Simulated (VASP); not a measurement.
# MgO: single point with PBEsol

The system is MgO.

```
CELL_PARAMETERS angstrom
6.97276 0.00000 0.00000
-1.74319 3.01929 0.00000
0.00000 0.00000 4.17804
ATOMIC_POSITIONS crystal
Mg 0.33350 0.33812 0.75233
Mg 0.16596 0.65882 0.24739
Mg 0.83535 0.33960 0.75373
Mg 0.66790 0.66199 0.25304
O 0.33481 0.33494 0.25814
O 0.16841 0.65975 0.75098
O 0.83192 0.33985 0.24887
O 0.66074 0.66769 0.73215
```

```json
{"Program": "VASP 6.6.1", "Task": "single point", "Functional": "PBEsol", "Potentials or basis": "VASP PAW PBE potentials, release 64 (Mg, O)", "Cutoff": "520 eV", "k mesh": "3 × 3 × 2", "Occupations": "gaussian, width 0.01 eV", "Spin": "no spin polarisation", "Dipole correction": "no", "Further INCAR settings": "ALGO = Normal; EDIFF = 1e-06; NBANDS = 26"}
```

The pressure is 1.1 GPa. The largest force is 1.180 eV/Å. The band gap on the k mesh is 3.30 eV.

Forces on the atoms (eV/Å):
```
Mg   0.187 -0.349 -0.049
Mg   0.026  0.298  0.227
Mg  -0.239 -0.152 -0.262
Mg  -0.462  0.275 -0.300
O   -0.075 -0.309 -0.512
O   -0.417  0.230  0.058
O    0.391 -0.206 -0.162
O    0.589  0.213  1.001
```

Stress tensor (GPa, compression positive):
```
 2.56 -0.51 -0.09
-0.51 -0.81  0.05
-0.09  0.05  1.53
```

Levels at points of the mesh, in eV from the valence-band top:
| k point | band 14 | band 15 | band 16 | band 17 | band 18 | band 19 |
| --- | --- | --- | --- | --- | --- | --- |
| (0.00, 0.00, 0.00) | -0.80 | -0.51 | 0.00 | 3.30 | 6.81 | 8.96 |
| (0.00, 0.00, 0.50) | -1.24 | -0.83 | -0.77 | 6.26 | 6.37 | 7.05 |

It took 32 s on 1 thread of Intel Xeon 8259CL, with other jobs on the host, peak memory 0.17 GiB.

Caveat: the k points lie up to 0.75 Å⁻¹ apart; the PAW data sets were made with another functional, which shifts forces and pressure a little.
